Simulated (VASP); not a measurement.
# ZnO2 (R-3) in VASP: further runs

The runs below take ZnO2 through single point, with PBEsol.

All numbers are computed with VASP 6.6.1; they aren't measurements. Logs are shortened: lines on timing, memory, paths and dates and some standing lists are left out, and cuts for length are marked.

## 1. The cell of the first run

It takes space group R-3 (No. 148, trigonal). Conventional cell: a = 6.415 Å, b = 6.415 Å, c = 9.088 Å, α = 90.00°, β = 90.00°, γ = 120.00°. Within 2.6 Å of Zn (site symmetry -1) lie 6 O at 1.99 to 2.15 Å. Zn (site symmetry -3) has 6 O at 2.05 Å within 2.7 Å. Within 1.9 Å of O (site symmetry 1) lie 1 O at 1.40 Å. O (site symmetry 3) has 1 O at 1.59 Å and 3 Zn at 1.99 Å within 2.1 Å.

## 2. Single point, PBEsol (9.00 Å³/atom)

Input file INCAR:

```
SYSTEM = ZnO2
PREC = Accurate ; ENCUT = 600
EDIFF = 1E-6 ; ISMEAR = 0
SIGMA = 0.05 ; LREAL = .FALSE.
LASPH = .TRUE. ; NELM = 120
ALGO = Normal ; ISIF = 2
LWAVE = .FALSE. ; LCHARG = .TRUE.
GGA = PS ; LELF = .TRUE.
LVHAR = .TRUE. ; NBANDS = 60
GGA_COMPAT = .FALSE.
```

Input file KPOINTS:

```
Automatic mesh
0
G
  6 6 6
  0 0 0
```

Input file POSCAR:

```
ZnO2
1.0
    4.7732504478      0.2369462873      0.2369462873
    0.2369462873      4.7732504478      0.2369462873
    0.2369462873      0.2369462873      4.7732504478
Zn O
4 8
Direct
    0.0000000000      0.5000000000      0.5000000000
    0.5000000000      0.5000000000      0.0000000000
    0.5000000000      0.0000000000      0.5000000000
    0.0000000000      0.0000000000      0.0000000000
    0.4124604578      0.0875395422      0.9124604578
    0.0875395422      0.9124604578      0.4124604578
    0.9124604578      0.4124604578      0.0875395422
    0.5875395422      0.5875395422      0.5875395422
    0.4124604578      0.4124604578      0.4124604578
    0.0875395422      0.5875395422      0.9124604578
    0.9124604578      0.0875395422      0.5875395422
    0.5875395422      0.9124604578      0.0875395422
```

Potentials or basis: VASP PAW PBE potentials, release 64 (Zn, O).

On the command line:

```sh
> cat potpaw_PBE.64/Zn/POTCAR potpaw_PBE.64/O/POTCAR > POTCAR
> mpirun -np 1 vasp_std > vasp.out
```

OUTCAR:

```text
SYSTEM = ZnO2
   PREC = Accurate
   ENCUT = 600
   EDIFF = 1E-6
   ISMEAR = 0
   LREAL = .FALSE.
   LASPH = .TRUE.
   NELM = 120
   ISIF = 2
   GGA = PS

 ion  position               nearest neighbor table
   1  0.000  0.500  0.500-   8 1.99   9 1.99   6 2.05  11 2.05  10 2.15   7 2.15
   2  0.500  0.500  0.000-   8 1.99   9 1.99   7 2.05  10 2.05   5 2.15  12 2.15
   3  0.500  0.000  0.500-   8 1.99   9 1.99   5 2.05  12 2.05  11 2.15   6 2.15
   4  0.000  0.000  0.000-   5 2.05   6 2.05   7 2.05  10 2.05  11 2.05  12 2.05
   5  0.412  0.088  0.912-  12 1.40   4 2.05   3 2.05   2 2.15
   6  0.088  0.912  0.412-  11 1.40   4 2.05   1 2.05   3 2.15
   7  0.912  0.412  0.088-  10 1.40   4 2.05   2 2.05   1 2.15
   8  0.588  0.588  0.588-   9 1.59   2 1.99   3 1.99   1 1.99
   9  0.412  0.412  0.412-   8 1.59   2 1.99   3 1.99   1 1.99
  10  0.088  0.588  0.912-   7 1.40   4 2.05   2 2.05   1 2.15
  11  0.912  0.088  0.588-   6 1.40   4 2.05   1 2.05   3 2.15
  12  0.588  0.912  0.088-   5 1.40   4 2.05   3 2.05   2 2.15

  LATTYP: Found a trigonal (rhomboedric) cell.
 ALAT       =     4.7849981111
 COS(alpha) =     0.1012460926

  Lattice vectors:

 A1 = (   4.7732504478,   0.2369462873,   0.2369462873)
 A2 = (   0.2369462873,   4.7732504478,   0.2369462873)
 A3 = (   0.2369462873,   0.2369462873,   4.7732504478)

Analysis of symmetry for initial positions (statically):
=====================================================================
 Subroutine PRICEL returns:
 Original cell was already a primitive cell.

 Routine SETGRP: Setting up the symmetry group for a
 trigonal (rhombohedral) supercell.

 Subroutine GETGRP returns: Found  6 space group operations
 (whereof  6 operations were pure point group operations)
 out of a pool of 12 trial point group operations.

The static configuration has the point symmetry S_6 .

Analysis of symmetry for dynamics (positions and initial velocities):
=====================================================================
 Subroutine PRICEL returns:
 Original cell was already a primitive cell.

 Routine SETGRP: Setting up the symmetry group for a
 trigonal (rhombohedral) supercell.

 Subroutine GETGRP returns: Found  6 space group operations
 (whereof  6 operations were pure point group operations)
 out of a pool of 12 trial point group operations.

The dynamic configuration has the point symmetry S_6 .

 Subroutine INISYM returns: Found  6 space group operations
 (whereof  6 operations are pure point group operations),
 and found     1 'primitive' translations

----------------------------------------------------------------------------------------

                                     Primitive cell

  volume of cell :     107.9760

  direct lattice vectors                    reciprocal lattice vectors
     4.773250448  0.236946287  0.236946287     0.210489148 -0.009954624 -0.009954624
     0.236946287  4.773250448  0.236946287    -0.009954624  0.210489148 -0.009954624
     0.236946287  0.236946287  4.773250448    -0.009954624 -0.009954624  0.210489148

  length of vectors
     4.784998111  4.784998111  4.784998111     0.210959405  0.210959405  0.210959405

  position of ions in fractional coordinates (direct lattice)
     1.000000000  0.500000000  0.500000000
     0.500000000  0.500000000  0.000000000
     0.500000000  1.000000000  0.500000000
     0.000000000  0.000000000  0.000000000
     0.412460458  0.087539542  0.912460458
     0.087539542  0.912460458  0.412460458
     0.912460458  0.412460458  0.087539542
     0.587539542  0.587539542  0.587539542
     0.412460458  0.412460458  0.412460458
     0.087539542  0.587539542  0.912460458
     0.912460458  0.087539542  0.587539542
     0.587539542  0.912460458  0.087539542

  ion indices of the primitive-cell ions
   primitive index   ion index
                 1           1
                 2           2
                 3           3
                 4           4
                 5           5
                 6           6
                 7           7
                 8           8
                 9           9
                10          10
                11          11
                12          12

----------------------------------------------------------------------------------------

 KPOINTS: Automatic mesh

Automatic generation of k-mesh.
 Grid dimensions read from file:
 generate k-points for:    6    6    6

 Generating k-lattice:

  Cartesian coordinates                     Fractional coordinates (reciprocal lattice)
     0.035081525 -0.001659104 -0.001659104     0.166666667 -0.000000000  0.000000000
    -0.001659104  0.035081525 -0.001659104    -0.000000000  0.166666667  0.000000000
    -0.001659104 -0.001659104  0.035081525     0.000000000  0.000000000  0.166666667

  Length of vectors
     0.035159901  0.035159901  0.035159901

  Shift w.r.t. Gamma in fractional coordinates (k-lattice)
     0.000000000  0.000000000  0.000000000

 Subroutine IBZKPT returns following result:
 ===========================================

 Found     40 irreducible k-points:

 Following reciprocal coordinates:
            Coordinates               Weight
  0.000000  0.000000  0.000000      1.000000
  0.166667 -0.000000 -0.000000      6.000000
  0.333333 -0.000000 -0.000000      6.000000
  0.500000 -0.000000 -0.000000      3.000000
  0.166667  0.166667 -0.000000      6.000000
  0.333333  0.166667 -0.000000      6.000000
[... 16 lines left out ...]
  0.333333  0.333333  0.166667      6.000000
  0.500000  0.333333  0.166667      6.000000
 [... further k-points ...]
   k-points           NKPTS =     40   k-points in BZ     NKDIM =     40   number of bands    NBANDS=     60
   number of dos      NEDOS =    301   number of ions     NIONS =     12
   total plane-waves  NPLWV =  64000
   dimension x,y,z NGX =    40 NGY =   40 NGZ =   40
   dimension x,y,z NGXF=    80 NGYF=   80 NGZF=   80
   ions per type =               4   8
   NGX,Y,Z   is equivalent  to a cutoff of  13.90, 13.90, 13.90 a.u.
   NGXF,Y,Z  is equivalent  to a cutoff of  27.79, 27.79, 27.79 a.u.
 SYSTEM =  ZnO2
   PREC   = accura    normal or accurate (medium, high low for compatibility)
   ISTART =      0    job   : 0-new  1-cont  2-samecut
   ICHARG =      2    charge: 1-file 2-atom 10-const
   ISPIN  =      1    spin polarized calculation?
   LNONCOLLINEAR =      F non collinear calculations
   LSORBIT =      F    spin-orbit coupling
   LASPH  =      T    aspherical Exc in radial PAW
   ENCUT  =  600.0 eV  44.10 Ry    6.64 a.u.   9.56  9.56  9.56*2*pi/ulx,y,z
   NELM   =    120;   NELMIN=  2; NELMDL= -5     # of ELM steps
   EDIFF  = 0.1E-05   stopping-criterion for ELM
   LREAL  =      F    real-space projection
   EDIFFG = 0.1E-04   stopping-criterion for IOM
   NSW    =      0    number of steps for IOM
   IBRION =     -1    ionic relax: 0-MD 1-quasi-New 2-CG
   NFREE  =      0    steps in history (QN), initial steepest desc. (CG)
   ISIF   =      2    stress and relaxation
   ISYM   =      2    0-nonsym 1-usesym 2-fastsym
   POTIM  = 0.5000    time-step for ionic-motion
   TEBEG  =    0.0;   TEEND  =   0.0 temperature during run
   PSTRESS=    0.0 pullay stress
   NELECT =      96.0000    total number of electrons
   NUPDOWN=      -1.0000    fix difference up-down
   EMIN   =  10.00;   EMAX   =-10.00  energy-range for DOS
   EFERMI =   0.00;   METHOD = LEGACY
   ISMEAR =     0;   SIGMA  =   0.05  broadening in eV -4-tet -1-fermi 0-gaus
   EFERMI_NEDOS =   21; number of points for ismear=-14 and -15
   IALGO  =     38    algorithm
   IMIX   =      4    mixing-type and parameters
     AMIX     =   0.40;   BMIX     =  1.00
     AMIX_MAG =   1.60;   BMIX_MAG =  1.00
  volume/ion in A,a.u.               =       9.00        60.72
  Fermi-wavevector in a.u.,A,eV,Ry     =   1.574186  2.974781 33.716093  2.478063
  Thomas-Fermi vector in A             =   2.675358
   LORBIT       =      0    0 simple, 1 ext, 2 COOP (PROOUT), +10 PAW based schemes
   GGA     = PS    functional components
   LHFCALC =     F    Hartree Fock is set to
   AEXX    =    0.0000 exact exchange contribution
   IVDW    =     0    specifies the selected vdW correction
   LEPSILON=     F    determine dielectric tensor
   LRPA    =     F    only Hartree local field effects (RPA)
 non-spin polarized calculation
 Gauss-broadening in eV      SIGMA  =   0.05
  energy-cutoff  :      600.00
  volume of cell :      107.98
 maximum number of plane-waves:      3628
 NGX is ok and might be reduce to    40
   NGX = 19   NGY = 19   NGZ = 19

 number of electron      96.0000062 magnetization

 Free energy of the ion-electron system (eV)
  ---------------------------------------------------
  ext. energy  EPLUGINS =         0.00000000
  ---------------------------------------------------
  free energy    TOTEN  =       -55.98943187 eV

  energy without entropy =      -55.98942220  energy(sigma->0) =      -55.98942703

 E-fermi :   4.2439     XC(G=0): -12.3352

 val. band max:        4.1413132138   @ k =   0.0000   0.0000   0.0000
 cond. band min:       4.3446426395   @ k =   0.1667   0.1667   0.1667
 fundamental gap:      0.2033294258
 Fermi energy:         4.2439034747

 k-point     1 :       0.0000    0.0000    0.0000
  band No.  band energies     occupation
      1     -19.8038      2.00000
      2     -19.1048      2.00000
      3     -19.1048      2.00000
      4     -17.9482      2.00000
      5     -13.5952      2.00000
      6     -11.9341      2.00000
[... 52 lines left out ...]
     59      14.0864      0.00000
     60      15.0136      0.00000

 k-point     2 :       0.1667   -0.0000   -0.0000
  band No.  band energies     occupation
      1     -19.7539      2.00000
      2     -19.1384      2.00000
      3     -19.0987      2.00000
      4     -17.9534      2.00000
      5     -13.6209      2.00000
      6     -11.9399      2.00000
[... 1383 lines left out ...]
      4     -17.9470      2.00000
      5     -13.8313      2.00000
      6     -12.0187      2.00000
[... 52 lines left out ...]
     59      12.8375      0.00000
     60      13.7778      0.00000

 [... further k-points ...]

------------------------ aborting loop because EDIFF is reached ----------------------------------------

  FORCE on cell =-STRESS in cart. coord.  units (eV):
  Direction    XX          YY          ZZ          XY          YZ          ZX
  --------------------------------------------------------------------------------------
  -------------------------------------------------------------------------------------
  Total       10.3874172     10.3874172     10.3874172     -7.5249061     -7.5249061     -7.5249061
  in kB      154.1313285    154.1313285    154.1313285   -111.6566083   -111.6566083   -111.6566083
  external PRESSURE =     154.1313285 kB  Pullay stress =       0.0000000 kB

 VOLUME and BASIS-vectors are now :
 -----------------------------------------------------------------------------
  energy-cutoff  :      600.00
  volume of cell :      107.98
      direct lattice vectors                 reciprocal lattice vectors
     4.773250448  0.236946287  0.236946287     0.210489148 -0.009954624 -0.009954624
     0.236946287  4.773250448  0.236946287    -0.009954624  0.210489148 -0.009954624
     0.236946287  0.236946287  4.773250448    -0.009954624 -0.009954624  0.210489148

 POSITION                                       TOTAL-FORCE (eV/Angst)
 -----------------------------------------------------------------------------------
      0.23695      2.50510      2.50510         0.000000     -0.000000      0.000000
      2.50510      2.50510      0.23695         0.000000      0.000000      0.000000
      2.50510      0.23695      2.50510         0.000000      0.000000      0.000000
      0.00000      0.00000      0.00000         0.000000     -0.000000      0.000000
      2.20572      0.73178      4.47388        -1.012833      1.530769     -1.081868
      0.73178      4.47388      2.20572         1.530769     -1.081868     -1.012833
      4.47388      2.20572      0.73178        -1.081868     -1.012833      1.530769
      3.08290      3.08290      3.08290        -1.050348     -1.050348     -1.050348
      2.16424      2.16424      2.16424         1.050348      1.050348      1.050348
      0.77327      3.04142      4.51536         1.081868      1.012833     -1.530769
      4.51536      0.77327      3.04142        -1.530769      1.081868      1.012833
      3.04142      4.51536      0.77327         1.012833     -1.530769      1.081868
 -----------------------------------------------------------------------------------
    total drift:                                0.000000      0.000000     -0.000000

  FREE ENERGIE OF THE ION-ELECTRON SYSTEM (eV)
  ---------------------------------------------------
  free  energy   TOTEN  =       -55.9894318689 eV

  energy  without entropy=      -55.9894221988  energy(sigma->0) =      -55.98942703
```

Wall time 4.4 min (1 thread of Oxide Virtual Turin-like, shared host); peak memory 0.34 GiB.

What came out:

```yaml
Free_energy: -55.9894 eV
Pressure: 15.4 GPa
Largest_force: 2.131 eV/Å
Band_gap_on_the_k_mesh: 0.20 eV (least direct gap 0.53 eV)
```

Forces on the atoms (eV/Å):
```
Zn   0.000  0.000  0.000
Zn   0.000  0.000  0.000
Zn   0.000  0.000  0.000
Zn   0.000  0.000  0.000
O   -1.013  1.531 -1.082
O    1.531 -1.082 -1.013
O   -1.082 -1.013  1.531
O   -1.050 -1.050 -1.050
O    1.050  1.050  1.050
O    1.082  1.013 -1.531
O   -1.531  1.082  1.013
O    1.013 -1.531  1.082
```

Stress tensor (GPa, compression positive):
```
 15.41 -11.17 -11.17
-11.17  15.41 -11.17
-11.17 -11.17  15.41
```

Levels at points of the mesh, in eV from the valence-band top:
```csv
k point,band 45,band 46,band 47,band 48,band 49,band 50,band 51,band 52
"(0.00, 0.00, 0.00)",-0.60,-0.51,0.00,0.00,0.60,2.87,4.16,4.16
"(0.50, 0.00, 0.00)",-1.68,-1.35,-0.56,-0.12,0.41,3.00,3.53,4.24
"(0.50, 0.50, 0.00)",-1.72,-1.53,-1.28,-1.27,0.59,3.46,3.49,3.87
"(0.50, 0.50, 0.50)",-2.43,-2.25,-1.92,-1.92,1.08,4.01,4.64,4.64
```

Caveat: the cell stands under pressure; the PAW data sets were made with another functional, which shifts forces and pressure a little.

## 3. Single point, PBEsol (9.00 Å³/atom)

Input file INCAR:

```
SYSTEM = ZnO2
PREC = Accurate
ENCUT = 600
EDIFF = 1E-6
ISMEAR = 0
SIGMA = 0.05
LREAL = .False.
LASPH = .True.
NELM = 120
ALGO = Normal
ISIF = 2
LWAVE = .False.
LCHARG = .False.
GGA = PS
NBANDS = 60
GGA_COMPAT = .False.
```

Input file KPOINTS:

```
regular mesh
0
Gamma
  6 6 6
  0 0 0
```

Changes to POSCAR since step 2:

```diff
@@ -2,5 +2,5 @@
 1.0
-    4.7732504478      0.2369462873      0.2369462873
-    0.2369462873      4.7732504478      0.2369462873
-    0.2369462873      0.2369462873      4.7732504478
+    4.7728924792     -0.2257730602     -0.2257730602
+   -0.2257730602      4.7728924792     -0.2257730602
+   -0.2257730602     -0.2257730602      4.7728924792
 Zn O
```

Potentials or basis: VASP PAW PBE potentials, release 64 (Zn, O).

On the command line:

```sh
> cat potpaw_PBE.64/Zn/POTCAR potpaw_PBE.64/O/POTCAR > POTCAR
> mpirun -np 1 vasp_std > vasp.out
```

Run time: 4.5 min. Hardware: 1 thread of Oxide Virtual Turin-like, shared host; peak memory 0.34 GiB.

Results (log left out):

```yaml
Free_energy: -55.9229 eV
Pressure: 15.6 GPa
Largest_force: 6.621 eV/Å
Band_gap_on_the_k_mesh: 1.46 eV (least direct gap 1.64 eV)
```

Forces in eV/Å, atoms in the order of the input:
```
Zn   0.000  0.000  0.000
Zn   0.000  0.000  0.000
Zn   0.000  0.000  0.000
Zn   0.000  0.000  0.000
O   -0.057 -1.037  0.003
O   -1.037  0.003 -0.057
O    0.003 -0.057 -1.037
O    3.823  3.823  3.823
O   -3.823 -3.823 -3.823
O   -0.003  0.057  1.037
O    1.037 -0.003  0.057
O    0.057  1.037 -0.003
```

Stress tensor (GPa, compression positive):
```
15.62 12.25 12.25
12.25 15.62 12.25
12.25 12.25 15.62
```

Levels at points of the mesh, in eV from the valence-band top:
| k point | band 46 | band 47 | band 48 | band 49 | band 50 | band 51 |
| --- | --- | --- | --- | --- | --- | --- |
| (0.00, 0.00, 0.00) | -0.65 | 0.00 | 0.00 | 2.19 | 2.19 | 2.33 |
| (0.50, 0.00, 0.00) | -1.16 | -0.75 | -0.07 | 1.62 | 1.81 | 2.24 |
| (0.50, 0.50, 0.00) | -1.77 | -1.26 | -0.92 | 1.89 | 2.00 | 2.09 |
| (0.50, 0.50, 0.50) | -2.73 | -1.59 | -1.59 | 2.48 | 2.48 | 2.69 |

Caveat: the cell stands under pressure; the PAW data sets were made with another functional, which shifts forces and pressure a little.

[end of part 1 of 2]
